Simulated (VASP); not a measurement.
# Li2S (Fm-3m) in VASP: a series of runs

Runs on Li2S. Level: PBEsol. Tasks: single point.

Everything below comes from runs of VASP 6.6.1. Logs are shortened: lines on timing, memory, paths and dates and some standing lists are left out, and cuts for length are marked.

## (1) The cell of the first run

The structure is cubic, space group Fm-3m (No. 225). The conventional cell has a = 5.727 Å, b = 5.727 Å, c = 5.727 Å, α = 90.00°, β = 90.00°, γ = 90.00°. S (site symmetry m-3m) has 8 Li at 2.48 Å within 3.3 Å. Within 3.3 Å of Li (site symmetry -43m) lie 4 S at 2.48 Å and 6 Li at 2.86 Å.

## (2) Single point, PBEsol (volume scaled by 1.02)

Input file INCAR:

```
SYSTEM = Li2S
  PREC = Accurate
  ENCUT = 750
  EDIFF = 1E-6
  ISMEAR = -1
  SIGMA = 0.05
  LREAL = .FALSE.
  LASPH = .TRUE.
  NELM = 120
  ALGO = Normal
  ISIF = 2
  LWAVE = .FALSE.
  LCHARG = .FALSE.
  GGA = PS
  NBANDS = 13
  GGA_COMPAT = .FALSE.
```

Input file KPOINTS:

```
regular mesh
0
G
  8 8 8
  0 0 0
```

Input file POSCAR:

```
Li2S
1.0
    0.0000000000      2.8633382973      2.8633382973
    2.8633382973      0.0000000000      2.8633382973
    2.8633382973      2.8633382973      0.0000000000
S Li
1 2
Direct
    0.0000000000      0.0000000000      0.0000000000
    0.7500000000      0.7500000000      0.7500000000
    0.2500000000      0.2500000000      0.2500000000
```

Potentials or basis: VASP PAW PBE potentials, release 64 (S, Li_sv).

Command:

```console
$ cat potpaw_PBE.64/S/POTCAR potpaw_PBE.64/Li_sv/POTCAR > POTCAR
$ mpirun -np 1 vasp_std > vasp.out
```

OUTCAR:

```text
SYSTEM = Li2S
   PREC = Accurate
   ENCUT = 750
   EDIFF = 1E-6
   ISMEAR = -1
   LREAL = .FALSE.
   LASPH = .TRUE.
   NELM = 120
   ISIF = 2
   GGA = PS

 ion  position               nearest neighbor table
   1  0.000  0.000  0.000-   2 2.48   3 2.48   2 2.48   2 2.48   3 2.48   2 2.48   3 2.48   3 2.48

   2  0.750  0.750  0.750-   1 2.48   1 2.48   1 2.48   1 2.48
   3  0.250  0.250  0.250-   1 2.48   1 2.48   1 2.48   1 2.48

  LATTYP: Found a face centered cubic cell.
 ALAT       =     5.7266765946

  Lattice vectors:

 A1 = (   0.0000000000,   2.8633382973,   2.8633382973)
 A2 = (   2.8633382973,   0.0000000000,   2.8633382973)
 A3 = (   2.8633382973,   2.8633382973,   0.0000000000)

Analysis of symmetry for initial positions (statically):
[... 5 lines left out ...]
 face centered cubic supercell.

 Subroutine GETGRP returns: Found 48 space group operations
 (whereof 48 operations were pure point group operations)
 out of a pool of 48 trial point group operations.

The static configuration has the point symmetry O_h .

Analysis of symmetry for dynamics (positions and initial velocities):
[... 5 lines left out ...]
 face centered cubic supercell.

 Subroutine GETGRP returns: Found 48 space group operations
 (whereof 48 operations were pure point group operations)
 out of a pool of 48 trial point group operations.

The dynamic configuration has the point symmetry O_h .

 Subroutine INISYM returns: Found 48 space group operations
 (whereof 48 operations are pure point group operations),
 and found     1 'primitive' translations

----------------------------------------------------------------------------------------

                                     Primitive cell

  volume of cell :      46.9513

  direct lattice vectors                    reciprocal lattice vectors
     0.000000000  2.863338297  2.863338297    -0.174621350  0.174621350  0.174621350
     2.863338297  0.000000000  2.863338297     0.174621350 -0.174621350  0.174621350
     2.863338297  2.863338297  0.000000000     0.174621350  0.174621350 -0.174621350

  length of vectors
     4.049371854  4.049371854  4.049371854     0.302453051  0.302453051  0.302453051

  position of ions in fractional coordinates (direct lattice)
     0.000000000  0.000000000  0.000000000
     0.750000000  0.750000000  0.750000000
     0.250000000  0.250000000  0.250000000

  ion indices of the primitive-cell ions
   primitive index   ion index
                 1           1
                 2           2
                 3           3

----------------------------------------------------------------------------------------

 KPOINTS: regular mesh

Automatic generation of k-mesh.
 Grid dimensions read from file:
 generate k-points for:    8    8    8

 Generating k-lattice:

  Cartesian coordinates                     Fractional coordinates (reciprocal lattice)
    -0.021827669  0.021827669  0.021827669     0.125000000  0.000000000  0.000000000
     0.021827669 -0.021827669  0.021827669     0.000000000  0.125000000  0.000000000
     0.021827669  0.021827669 -0.021827669     0.000000000  0.000000000  0.125000000

  Length of vectors
     0.037806631  0.037806631  0.037806631

  Shift w.r.t. Gamma in fractional coordinates (k-lattice)
     0.000000000  0.000000000  0.000000000

 Subroutine IBZKPT returns following result:
 ===========================================

 Found     29 irreducible k-points:

 Following reciprocal coordinates:
            Coordinates               Weight
  0.000000  0.000000  0.000000      1.000000
  0.125000  0.000000  0.000000      8.000000
  0.250000  0.000000  0.000000      8.000000
  0.375000  0.000000  0.000000      8.000000
  0.500000  0.000000  0.000000      4.000000
  0.125000  0.125000  0.000000      6.000000
[... 16 lines left out ...]
  0.500000  0.250000  0.125000     48.000000
 -0.375000  0.250000  0.125000     24.000000
 [... further k-points ...]
   k-points           NKPTS =     29   k-points in BZ     NKDIM =     29   number of bands    NBANDS=     13
   number of dos      NEDOS =    301   number of ions     NIONS =      3
   total plane-waves  NPLWV =  46656
   dimension x,y,z NGX =    36 NGY =   36 NGZ =   36
   dimension x,y,z NGXF=    72 NGYF=   72 NGZF=   72
   ions per type =               1   2
   NGX,Y,Z   is equivalent  to a cutoff of  14.78, 14.78, 14.78 a.u.
   NGXF,Y,Z  is equivalent  to a cutoff of  29.56, 29.56, 29.56 a.u.
 SYSTEM =  Li2S
   PREC   = accura    normal or accurate (medium, high low for compatibility)
   ISTART =      0    job   : 0-new  1-cont  2-samecut
   ICHARG =      2    charge: 1-file 2-atom 10-const
   ISPIN  =      1    spin polarized calculation?
   LNONCOLLINEAR =      F non collinear calculations
   LSORBIT =      F    spin-orbit coupling
   LASPH  =      T    aspherical Exc in radial PAW
   ENCUT  =  750.0 eV  55.12 Ry    7.42 a.u.   9.04  9.04  9.04*2*pi/ulx,y,z
   NELM   =    120;   NELMIN=  2; NELMDL= -5     # of ELM steps
   EDIFF  = 0.1E-05   stopping-criterion for ELM
   LREAL  =      F    real-space projection
   EDIFFG = 0.1E-04   stopping-criterion for IOM
   NSW    =      0    number of steps for IOM
   IBRION =     -1    ionic relax: 0-MD 1-quasi-New 2-CG
   NFREE  =      0    steps in history (QN), initial steepest desc. (CG)
   ISIF   =      2    stress and relaxation
   ISYM   =      2    0-nonsym 1-usesym 2-fastsym
   POTIM  = 0.5000    time-step for ionic-motion
   TEBEG  =    0.0;   TEEND  =   0.0 temperature during run
   PSTRESS=    0.0 pullay stress
   NELECT =      12.0000    total number of electrons
   NUPDOWN=      -1.0000    fix difference up-down
   EMIN   =  10.00;   EMAX   =-10.00  energy-range for DOS
   EFERMI =   0.00;   METHOD = LEGACY
   ISMEAR =    -1;   SIGMA  =   0.05  broadening in eV -4-tet -1-fermi 0-gaus
   EFERMI_NEDOS =   21; number of points for ismear=-14 and -15
   IALGO  =     38    algorithm
   IMIX   =      4    mixing-type and parameters
     AMIX     =   0.40;   BMIX     =  1.00
     AMIX_MAG =   1.60;   BMIX_MAG =  1.00
  volume/ion in A,a.u.               =      15.65       105.61
  Fermi-wavevector in a.u.,A,eV,Ry     =   1.038929  1.963291 14.685771  1.079374
  Thomas-Fermi vector in A             =   2.173436
   LORBIT       =      0    0 simple, 1 ext, 2 COOP (PROOUT), +10 PAW based schemes
   GGA     = PS    functional components
   LHFCALC =     F    Hartree Fock is set to
   AEXX    =    0.0000 exact exchange contribution
   IVDW    =     0    specifies the selected vdW correction
   LEPSILON=     F    determine dielectric tensor
   LRPA    =     F    only Hartree local field effects (RPA)
 non-spin polarized calculation
  energy-cutoff  :      750.00
  volume of cell :       46.95
 maximum number of plane-waves:      2209
   NGX = 19   NGY = 19   NGZ = 19

 number of electron      12.0000001 magnetization

 Free energy of the ion-electron system (eV)
  ---------------------------------------------------
  ext. energy  EPLUGINS =         0.00000000
  ---------------------------------------------------
  free energy    TOTEN  =       -12.36940618 eV

  energy without entropy =      -12.36940618  energy(sigma->0) =      -12.36940618

 E-fermi :   2.4931     XC(G=0):  -8.5832

 val. band max:        1.3207216053   @ k =   0.0000   0.0000   0.0000
 cond. band min:       4.5510132110   @ k =   0.5000   0.5000   0.0000
 fundamental gap:      3.2302916057
 Fermi energy:         2.4931205355

 k-point     1 :       0.0000    0.0000    0.0000
  band No.  band energies     occupation
      1     -42.1968      2.00000
      2     -42.1538      2.00000
      3      -9.6599      2.00000
      4       1.3207      2.00000
      5       1.3207      2.00000
      6       1.3207      2.00000
      7       5.3467      0.00000
      8       7.4643      0.00000
      9       7.4643      0.00000
     10       7.4643      0.00000
     11      12.4131      0.00000
     12      12.4131      0.00000
     13      13.5164      0.00000

 k-point     2 :       0.1250    0.0000    0.0000
  band No.  band energies     occupation
      1     -42.1951      2.00000
      2     -42.1553      2.00000
      3      -9.6040      2.00000
      4       0.7172      2.00000
      5       1.2335      2.00000
      6       1.2335      2.00000
      7       5.7889      0.00000
      8       7.6971      0.00000
      9       7.6971      0.00000
     10       7.8030      0.00000
     11      11.4119      0.00000
     12      11.4119      0.00000
     13      13.6522      0.00000

 k-point     3 :       0.2500    0.0000    0.0000
  band No.  band energies     occupation
      1     -42.1902      2.00000
      2     -42.1597      2.00000
      3      -9.4602      2.00000
      4      -0.3746      2.00000
      5       1.0448      2.00000
      6       1.0448      2.00000
      7       6.4818      0.00000
      8       8.0147      0.00000
      9       8.0147      0.00000
     10       8.5963      0.00000
     11      11.0403      0.00000
     12      11.0403      0.00000
     13      14.0750      0.00000

 k-point     4 :       0.3750    0.0000    0.0000
  band No.  band energies     occupation
      1     -42.1829      2.00000
      2     -42.1664      2.00000
      3      -9.3022      2.00000
      4      -1.2368      2.00000
      5       0.8801      2.00000
      6       0.8801      2.00000
      7       7.0245      0.00000
      8       7.9094      0.00000
      9       7.9094      0.00000
     10       9.2553      0.00000
     11      12.1033      0.00000
     12      12.1033      0.00000
     13      14.6536      0.00000

 k-point     5 :       0.5000    0.0000    0.0000
  band No.  band energies     occupation
      1     -42.1746      2.00000
      2     -42.1745      2.00000
      3      -9.2317      2.00000
      4      -1.5583      2.00000
      5       0.8176      2.00000
      6       0.8176      2.00000
      7       7.2482      0.00000
      8       7.7924      0.00000
      9       7.7924      0.00000
     10       9.4813      0.00000
     11      13.9004      0.00000
     12      13.9004      0.00000
     13      14.2888      0.00000

 k-point     6 :       0.1250    0.1250    0.0000
  band No.  band energies     occupation
      1     -42.1946      2.00000
      2     -42.1558      2.00000
      3      -9.5856      2.00000
      4       0.8209      2.00000
      5       1.0528      2.00000
      6       1.0528      2.00000
      7       5.9048      0.00000
      8       7.5807      0.00000
      9       7.9561      0.00000
     10       7.9561      0.00000
     11      10.4316      0.00000
     12      12.6644      0.00000
     13      14.0550      0.00000

 k-point     7 :       0.2500    0.1250    0.0000
  band No.  band energies     occupation
      1     -42.1909      2.00000
      2     -42.1590      2.00000
      3      -9.4715      2.00000
      4      -0.0370      2.00000
      5       0.8132      2.00000
      6       0.9453      2.00000
      7       6.3633      0.00000
      8       7.9322      0.00000
      9       8.3663      0.00000
     10       8.4148      0.00000
     11      10.1637      0.00000
     12      12.3627      0.00000
     13      14.4862      0.00000
[... 193 lines left out ...]
 k-point    20 :      -0.3750    0.3750    0.0000
  band No.  band energies     occupation
      1     -42.1772      2.00000
      2     -42.1713      2.00000
      3      -9.1102      2.00000
      4      -0.7479      2.00000
      5      -0.6466      2.00000
      6       0.1778      2.00000
      7       5.7550      0.00000
      8       9.2300      0.00000
      9      10.5794      0.00000
     10      10.7310      0.00000
     11      11.5979      0.00000
     12      11.9371      0.00000
     13      15.1028      0.00000

 k-point    21 :       0.5000    0.5000    0.0000
  band No.  band energies     occupation
      1     -42.1814      2.00000
      2     -42.1671      2.00000
      3      -9.1075      2.00000
      4      -0.8446      2.00000
      5      -0.0920      2.00000
      6      -0.0920      2.00000
      7       4.5510      0.00000
      8       8.2975      0.00000
      9      12.1812      0.00000
     10      12.1812      0.00000
     11      13.1478      0.00000
     12      13.7358      0.00000
     13      13.7358      0.00000

 k-point    22 :       0.3750    0.2500    0.1250
  band No.  band energies     occupation
      1     -42.1870      2.00000
      2     -42.1625      2.00000
      3      -9.3517      2.00000
      4      -0.4980      2.00000
      5       0.3335      2.00000
      6       0.8042      2.00000
      7       6.5724      0.00000
      8       8.2159      0.00000
      9       8.3479      0.00000
     10       9.3095      0.00000
     11      10.2192      0.00000
     12      13.3760      0.00000
     13      15.7396      0.00000

 k-point    23 :       0.5000    0.2500    0.1250
  band No.  band energies     occupation
      1     -42.1811      2.00000
      2     -42.1679      2.00000
      3      -9.2223      2.00000
      4      -1.0288      2.00000
      5       0.1006      2.00000
      6       0.5667      2.00000
      7       6.8835      0.00000
      8       7.9482      0.00000
      9       9.2056      0.00000
     10       9.6085      0.00000
     11      11.1455      0.00000
     12      13.5184      0.00000
     13      14.9987      0.00000

 k-point    24 :      -0.3750    0.2500    0.1250
  band No.  band energies     occupation
      1     -42.1744      2.00000
      2     -42.1744      2.00000
      3      -9.1655      2.00000
      4      -1.2587      2.00000
      5       0.0794      2.00000
      6       0.4208      2.00000
      7       7.0322      0.00000
      8       7.8071      0.00000
      9       9.5353      0.00000
     10      10.1539      0.00000
     11      11.5199      0.00000
     12      12.7867      0.00000
     13      14.6026      0.00000

 [... further k-points ...]
[... 5 lines left out ...]
  --------------------------------------------------------------------------------------
  -------------------------------------------------------------------------------------
  Total       -0.4556524     -0.4556524     -0.4556524      0.0000000      0.0000000     -0.0000000
  in kB      -15.5487770    -15.5487770    -15.5487770      0.0000000      0.0000000     -0.0000000
  external PRESSURE =     -15.5487770 kB  Pullay stress =       0.0000000 kB

 VOLUME and BASIS-vectors are now :
 -----------------------------------------------------------------------------
  energy-cutoff  :      750.00
  volume of cell :       46.95
      direct lattice vectors                 reciprocal lattice vectors
     0.000000000  2.863338297  2.863338297    -0.174621350  0.174621350  0.174621350
     2.863338297  0.000000000  2.863338297     0.174621350 -0.174621350  0.174621350
     2.863338297  2.863338297  0.000000000     0.174621350  0.174621350 -0.174621350

 POSITION                                       TOTAL-FORCE (eV/Angst)
 -----------------------------------------------------------------------------------
      0.00000      0.00000      0.00000         0.000000      0.000000     -0.000000
      4.29501      4.29501      4.29501         0.000000      0.000000      0.000000
      1.43167      1.43167      1.43167        -0.000000     -0.000000     -0.000000
 -----------------------------------------------------------------------------------
    total drift:                                0.000000      0.000000      0.000000

  FREE ENERGIE OF THE ION-ELECTRON SYSTEM (eV)
  ---------------------------------------------------
  free  energy   TOTEN  =       -12.3694061752 eV

  energy  without entropy=      -12.3694061752  energy(sigma->0) =      -12.36940618
```

Run time: 10 s. Hardware: 1 thread of Intel Xeon 6975P-C (Granite Rapids), shared host; peak memory 0.2 GiB.

What came out:

| Property | Result |
| --- | --- |
| Free energy | -12.3694 eV |
| Pressure | -1.6 GPa |
| Band gap on the k mesh | 3.23 eV, indirect (least direct gap 4.03 eV) |

Caveat: the PAW data sets were made with another functional, which shifts forces and pressure a little. A k mesh can miss the band edges.

(Continued in part 2 of 2.)
